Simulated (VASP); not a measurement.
# Mn (Im-3m) in VASP: further runs

Runs on Mn. Level: PBE. Tasks: single point.

Program: VASP 6.6.1. These are calculated values, not measurements. Logs are shortened: lines on timing, memory, paths and dates and some standing lists are left out, and cuts for length are marked.

### 1 The cell of the first run

The structure is cubic, space group Im-3m (No. 229). The conventional cell has a = 2.765 Å, b = 2.765 Å, c = 2.765 Å, α = 90.00°, β = 90.00°, γ = 90.00°. Within 3.2 Å of Mn (site symmetry m-3m) lie 14 Mn at 2.39 to 2.77 Å.

### 2 Single point, PBE

INCAR

```
  PREC = Accurate
  ENCUT = 520
  EDIFF = 1E-7
  ISMEAR = -1
  SIGMA = 0.06122561905347299
  LREAL = F
  LASPH = T
  NELM = 100
  ALGO = Normal
  ISIF = 2
  LWAVE = F
  LCHARG = F
  GGA = PE
  NBANDS = 12
```

KPOINTS

```
regular mesh
0
Gamma
  28 28 28
```

POSCAR

```
Mn
1.0
   -1.3825610859      1.3825610859      1.3825610859
    1.3825610859     -1.3825610859      1.3825610859
    1.3825610859      1.3825610859     -1.3825610859
Mn
1
Direct
    0.0000000000      0.0000000000      0.0000000000
```

Potentials or basis: VASP PAW PBE potentials, release 64 (Mn_pv).

Run with:

```console
> cat potpaw_PBE.64/Mn_pv/POTCAR > POTCAR
> mpirun -np 1 vasp_std > vasp.out
```

OUTCAR:

```text
PREC = Accurate
   ENCUT = 520
   EDIFF = 1E-7
   ISMEAR = -1
   LREAL = F
   LASPH = T
   NELM = 100
   ISIF = 2
   GGA = PE

 ion  position               nearest neighbor table
   1  0.000  0.000  0.000-

  LATTYP: Found a body centered cubic cell.
 ALAT       =     2.7651221718

  Lattice vectors:

 A1 = (  -1.3825610859,   1.3825610859,   1.3825610859)
 A2 = (   1.3825610859,  -1.3825610859,   1.3825610859)
 A3 = (   1.3825610859,   1.3825610859,  -1.3825610859)

Analysis of symmetry for initial positions (statically):
=====================================================================
 Subroutine PRICEL returns:
 Original cell was already a primitive cell.

 Routine SETGRP: Setting up the symmetry group for a
 body centered cubic supercell.

 Subroutine GETGRP returns: Found 48 space group operations
 (whereof 48 operations were pure point group operations)
 out of a pool of 48 trial point group operations.

The static configuration has the point symmetry O_h .

Analysis of symmetry for dynamics (positions and initial velocities):
=====================================================================
 Subroutine PRICEL returns:
 Original cell was already a primitive cell.

 Routine SETGRP: Setting up the symmetry group for a
 body centered cubic supercell.

 Subroutine GETGRP returns: Found 48 space group operations
 (whereof 48 operations were pure point group operations)
 out of a pool of 48 trial point group operations.

The dynamic configuration has the point symmetry O_h .

 Subroutine INISYM returns: Found 48 space group operations
 (whereof 48 operations are pure point group operations),
 and found     1 'primitive' translations

----------------------------------------------------------------------------------------

                                     Primitive cell

  volume of cell :      10.5709

  direct lattice vectors                    reciprocal lattice vectors
    -1.382561086  1.382561086  1.382561086     0.000000000  0.361647673  0.361647673
     1.382561086 -1.382561086  1.382561086     0.361647673  0.000000000  0.361647673
     1.382561086  1.382561086 -1.382561086     0.361647673  0.361647673  0.000000000

  length of vectors
     2.394666045  2.394666045  2.394666045     0.511447044  0.511447044  0.511447044

  position of ions in fractional coordinates (direct lattice)
     0.000000000  0.000000000  0.000000000

  ion indices of the primitive-cell ions
   primitive index   ion index
                 1           1
[... 79 lines left out ...]
   ISYM   =      2    0-nonsym 1-usesym 2-fastsym
   POTIM  = 0.5000    time-step for ionic-motion
   TEBEG  =    0.0;   TEEND  =   0.0 temperature during run
   PSTRESS=    0.0 pullay stress
   NELECT =      13.0000    total number of electrons
   NUPDOWN=      -1.0000    fix difference up-down
   EMIN   =  10.00;   EMAX   =-10.00  energy-range for DOS
   EFERMI =   0.00;   METHOD = LEGACY
   ISMEAR =    -1;   SIGMA  =   0.06  broadening in eV -4-tet -1-fermi 0-gaus
   EFERMI_NEDOS =   21; number of points for ismear=-14 and -15
   IALGO  =     38    algorithm
   IMIX   =      4    mixing-type and parameters
     AMIX     =   0.40;   BMIX     =  1.00
     AMIX_MAG =   1.60;   BMIX_MAG =  1.00
  volume/ion in A,a.u.               =      10.57        71.34
  Fermi-wavevector in a.u.,A,eV,Ry     =   1.753954  3.314493 41.856363  3.076356
  Thomas-Fermi vector in A             =   2.823989
   LORBIT       =      0    0 simple, 1 ext, 2 COOP (PROOUT), +10 PAW based schemes
   GGA     = PE    functional components
   LHFCALC =     F    Hartree Fock is set to
   AEXX    =    0.0000 exact exchange contribution
   IVDW    =     0    specifies the selected vdW correction
   LEPSILON=     F    determine dielectric tensor
   LRPA    =     F    only Hartree local field effects (RPA)
 non-spin polarized calculation
  energy-cutoff  :      520.00
  volume of cell :       10.57
 maximum number of plane-waves:       321
 NGX is ok and might be reduce to    18
   NGX =  9   NGY =  9   NGZ =  9

 number of electron      12.9999983 magnetization

 Free energy of the ion-electron system (eV)
  ---------------------------------------------------
  ext. energy  EPLUGINS =         0.00000000
  ---------------------------------------------------
  free energy    TOTEN  =        -8.84706416 eV

  energy without entropy =       -8.82019095  energy(sigma->0) =       -8.83362756

 E-fermi :  11.0912     XC(G=0): -14.1246

 val. band max:       11.0904972877   @ k =   0.2500   0.0714   0.0000
 cond. band min:      11.0920083208   @ k =  -0.2857   0.5000   0.0714
 fundamental gap:      0.0015110330
 Fermi energy:        11.0912179763

 k-point     1 :       0.0000    0.0000    0.0000
  band No.  band energies     occupation
      1     -36.9201      2.00000
      2     -36.9201      2.00000
      3     -36.9201      2.00000
      4       2.3530      2.00000
      5       9.4497      2.00000
      6       9.4497      2.00000
      7       9.4497      2.00000
      8      11.4290      0.00800
      9      11.4291      0.00800
     10      34.9492      0.00000
     11      34.9492      0.00000
     12      34.9492      0.00000
[... 331 lines left out ...]
 k-point    24 :       0.3214    0.0357   -0.0000
  band No.  band energies     occupation
      1     -37.5409      2.00000
      2     -37.1190      2.00000
      3     -36.9272      2.00000
      4       5.8161      2.00000
      5       8.2853      2.00000
      6       9.5906      2.00000
      7      11.2648      0.11098
      8      11.6580      0.00019
      9      12.1283      0.00000
     10      24.6003      0.00000
     11      30.4212      0.00000
     12      34.7399      0.00000

 [... further k-points ...]

------------------------ aborting loop because EDIFF is reached ----------------------------------------

  FORCE on cell =-STRESS in cart. coord.  units (eV):
  Direction    XX          YY          ZZ          XY          YZ          ZX
  --------------------------------------------------------------------------------------
  -------------------------------------------------------------------------------------
  Total        0.3725185      0.3725185      0.3725185      0.0000000     -0.0000000      0.0000000
  in kB       56.4605953     56.4605953     56.4605953      0.0000000     -0.0000000      0.0000000
  external PRESSURE =      56.4605953 kB  Pullay stress =       0.0000000 kB

 VOLUME and BASIS-vectors are now :
 -----------------------------------------------------------------------------
  energy-cutoff  :      520.00
  volume of cell :       10.57
      direct lattice vectors                 reciprocal lattice vectors
    -1.382561086  1.382561086  1.382561086     0.000000000  0.361647673  0.361647673
     1.382561086 -1.382561086  1.382561086     0.361647673  0.000000000  0.361647673
     1.382561086  1.382561086 -1.382561086     0.361647673  0.361647673  0.000000000

 POSITION                                       TOTAL-FORCE (eV/Angst)
 -----------------------------------------------------------------------------------
      0.00000      0.00000      0.00000         0.000000      0.000000      0.000000
 -----------------------------------------------------------------------------------
    total drift:                                0.000000      0.000000      0.000000

  FREE ENERGIE OF THE ION-ELECTRON SYSTEM (eV)
  ---------------------------------------------------
  free  energy   TOTEN  =        -8.8470641582 eV

  energy  without entropy=       -8.8201909540  energy(sigma->0) =       -8.83362756
```

OSZICAR:

```text
N       E                     dE             d eps       ncg     rms          rms(c)
DAV:   1     0.782312969008E+02    0.78231E+02   -0.77955E+03 15232   0.140E+03
DAV:   2    -0.914411183636E+01   -0.87375E+02   -0.84004E+02 15364   0.316E+02
DAV:   3    -0.104924883856E+02   -0.13484E+01   -0.13434E+01 16228   0.460E+01
DAV:   4    -0.105003879701E+02   -0.78996E-02   -0.78992E-02 16396   0.341E+00
DAV:   5    -0.105004857789E+02   -0.97809E-04   -0.97809E-04 16192   0.377E-01    0.137E+01
DAV:   6    -0.889651351695E+01    0.16040E+01   -0.43275E+00 15300   0.418E+01    0.167E+00
DAV:   7    -0.885830913838E+01    0.38204E-01   -0.12982E-01 15684   0.662E+00    0.898E-01
DAV:   8    -0.884734307384E+01    0.10966E-01   -0.37334E-03 16868   0.103E+00    0.193E-01
DAV:   9    -0.884707498512E+01    0.26809E-03   -0.11057E-03 15400   0.612E-01    0.298E-02
DAV:  10    -0.884706868068E+01    0.63044E-05   -0.11216E-05 16228   0.448E-02    0.783E-03
DAV:  11    -0.884706362838E+01    0.50523E-05   -0.22179E-07 15908   0.676E-03    0.712E-04
DAV:  12    -0.884706407782E+01   -0.44944E-06   -0.21787E-08  8284   0.214E-03    0.251E-04
DAV:  13    -0.884706415823E+01   -0.80408E-07   -0.12510E-09  7632   0.438E-04
   1 F= -.88470642E+01 E0= -.88336276E+01  d E =-.268732E-01
```

stdout:

```text
POSCAR found type information on POSCAR Mn
 POSCAR found :  1 types and       1 ions
 scaLAPACK will be used
 LDA part: xc-table for (Slater+PW92), standard interpolation
 POSCAR, INCAR and KPOINTS ok, starting setup
 FFT: planning ... GRIDC
 FFT: planning ... GRID_SOFT
 FFT: planning ... GRID
 WAVECAR not read
 entering main loop
```

Run time: 28 s. Hardware: 1 thread of Intel Xeon 6975P-C (Granite Rapids), shared host; peak memory 0.19 GiB.

Results:

```yaml
Free_energy: -8.8471 eV
Pressure: 5.6 GPa
```

Levels at points of the mesh, in eV from the Fermi level:
| k point | band 4 | band 5 | band 6 | band 7 | band 8 | band 9 |
| --- | --- | --- | --- | --- | --- | --- |
| (0.00, 0.00, 0.00) | -8.74 | -1.64 | -1.64 | -1.64 | 0.34 | 0.34 |
| (0.50, 0.00, 0.00) | -5.07 | -3.13 | 0.33 | 0.65 | 0.67 | 1.96 |
| (0.50, 0.50, 0.50) | -4.93 | -4.93 | 1.59 | 1.59 | 1.59 | 10.74 |

Caveat: the run has no spin polarisation. Spin polarisation is off, so any magnetic state and its effect on volume and gap are missing.

### 3 Single point, PBE

This run uses another cell than the first one, of 10.79 Å³/atom, 1.020 times its volume.

INCAR

```
PREC = Accurate
ENCUT = 520
EDIFF = 1E-7
ISMEAR = -1
SIGMA = 0.06122561905347299
LREAL = False
LASPH = True
NELM = 100
ALGO = Normal
ISIF = 2
LWAVE = False
LCHARG = False
GGA = PE
NBANDS = 12
```

KPOINTS is that of step 2.

POSCAR

```
Mn
1.0
   -1.3919029982      1.3919029982      1.3919029982
    1.3919029982     -1.3919029982      1.3919029982
    1.3919029982      1.3919029982     -1.3919029982
Mn
1
Direct
    0.0000000000      0.0000000000      0.0000000000
```

Potentials or basis: VASP PAW PBE potentials, release 64 (Mn_pv).

Run with:

```console
> cat potpaw_PBE.64/Mn_pv/POTCAR > POTCAR
> mpirun -np 1 vasp_std > vasp.out
```

Run time: 26 s. Hardware: 1 thread of Intel Xeon 6975P-C (Granite Rapids), shared host; peak memory 0.18 GiB.

Results (log left out):

```
Free energy : -8.8508 eV
Pressure    : -0.2 GPa
```

Levels at points of the mesh, in eV from the Fermi level:
```csv
k point,band 3,band 4,band 5,band 6,band 7,band 8,band 9,band 10
"(0.00, 0.00, 0.00)",-48.02,-8.64,-1.60,-1.60,-1.60,0.33,0.33,23.69
"(0.50, 0.00, 0.00)",-48.02,-4.95,-3.04,0.32,0.63,0.64,1.91,9.24
"(0.50, 0.50, 0.50)",-48.54,-4.79,-4.79,1.55,1.55,1.55,10.57,10.57
```

Caveat: the run has no spin polarisation.

### 4 Single point, PBE

This run uses another cell than the first one, of 11.00 Å³/atom, 1.041 times its volume.

INCAR

```
SYSTEM = Mn
ALGO = Normal ; EDIFF = 1E-6
ENCUT = 520 ; GGA = PE
ISIF = 2 ; ISMEAR = -1
LASPH = .TRUE. ; LCHARG = .FALSE.
LREAL = .FALSE. ; LWAVE = .FALSE.
NBANDS = 12 ; NELM = 100
PREC = Accurate ; SIGMA = 0.06122561905347299
```

KPOINTS

```
k-points
0
G
  28 28 28
  0 0 0
```

POSCAR

```
Mn
1.0
   -1.4011211675      1.4011211675      1.4011211675
    1.4011211675     -1.4011211675      1.4011211675
    1.4011211675      1.4011211675     -1.4011211675
Mn
1
Direct
    0.0000000000      0.0000000000      0.0000000000
```

Run with:

```console
> cat potpaw_PBE.64/Mn_pv/POTCAR > POTCAR
> mpirun -np 1 vasp_std > vasp.out
```

It took 23 s on 1 thread of Intel Xeon 6975P-C (Granite Rapids), shared host; peak memory 0.19 GiB.

The run converged. Its results:

* Free energy: -8.8470 eV
* Pressure: -5.5 GPa

Levels at points of the mesh, in eV from the Fermi level:
| k point | band 4 | band 5 | band 6 | band 7 | band 8 | band 9 |
| --- | --- | --- | --- | --- | --- | --- |
| (0.00, 0.00, 0.00) | -8.54 | -1.55 | -1.55 | -1.55 | 0.32 | 0.32 |
| (0.50, 0.00, 0.00) | -4.84 | -2.96 | 0.31 | 0.61 | 0.62 | 1.85 |
| (0.50, 0.50, 0.50) | -4.65 | -4.65 | 1.50 | 1.50 | 1.50 | 10.41 |

Caveat: the run has no spin polarisation. Spin polarisation is off, so any magnetic state and its effect on volume and gap are missing.

### 5 Single point, PBE

This run uses another cell than the first one, of 11.00 Å³/atom, 1.041 times its volume.

INCAR

```
PREC     = Accurate       # precision mode
ENCUT    = 520            # plane-wave cutoff, eV
EDIFF    = 1E-6           # SCF threshold, eV
ISMEAR   = -1             # smearing method
SIGMA    = 0.06122561905347299 # smearing width, eV
LREAL    = F              # projectors in reciprocal space
LASPH    = T              # aspherical terms in the spheres
NELM     = 80             # most SCF steps
ALGO     = Normal         # electronic algorithm
ISIF     = 2              # what is computed and relaxed
LWAVE    = F              # write WAVECAR
LCHARG   = F              # write CHGCAR
GGA      = PE             # functional
NBANDS   = 12             # bands
```

KPOINTS

```
regular mesh
0
Gamma
  28 28 28
```

POSCAR is that of step 4.

Run with:

```console
> cat potpaw_PBE.64/Mn_pv/POTCAR > POTCAR
> mpirun -np 1 vasp_std > vasp.out
```

Wall time 23 s (1 thread of Intel Xeon 6975P-C (Granite Rapids), shared host); peak memory 0.18 GiB.

The run converged. Its results:

```yaml
Free_energy: -8.8470 eV
Pressure: -5.5 GPa
```

Levels at points of the mesh, in eV from the Fermi level:
| k point | band 3 | band 4 | band 5 | band 6 | band 7 | band 8 | band 9 | band 10 |
| --- | --- | --- | --- | --- | --- | --- | --- | --- |
| (0.00, 0.00, 0.00) | -48.02 | -8.54 | -1.55 | -1.55 | -1.55 | 0.32 | 0.32 | 23.53 |
| (0.50, 0.00, 0.00) | -48.02 | -4.84 | -2.96 | 0.31 | 0.61 | 0.62 | 1.85 | 9.03 |
| (0.50, 0.50, 0.50) | -48.51 | -4.65 | -4.65 | 1.50 | 1.50 | 1.50 | 10.41 | 10.41 |

Caveat: the run has no spin polarisation.

### 6 Summary

| cell | gap on the mesh (eV) | pressure (GPa) |
| --- | --- | --- |
| a = 2.395 Å, angles 109.5°, 1 atom | none | 5.6 |
| a = 2.411 Å, angles 109.5°, 1 atom | none | -0.2 |
| a = 2.427 Å, angles 109.5°, 1 atom | none | -5.5 |

Alike in all rows: task single point; level PBE; potentials or basis VASP PAW PBE potentials, release 64 (Mn_pv); no spin polarisation; k mesh 28 × 28 × 28; cutoff (eV) 520; smearing fermi-dirac 0.0612256 eV.

Caveats: the run has no spin polarisation.

Absolute energies hang on the potentials; compare differences alone.
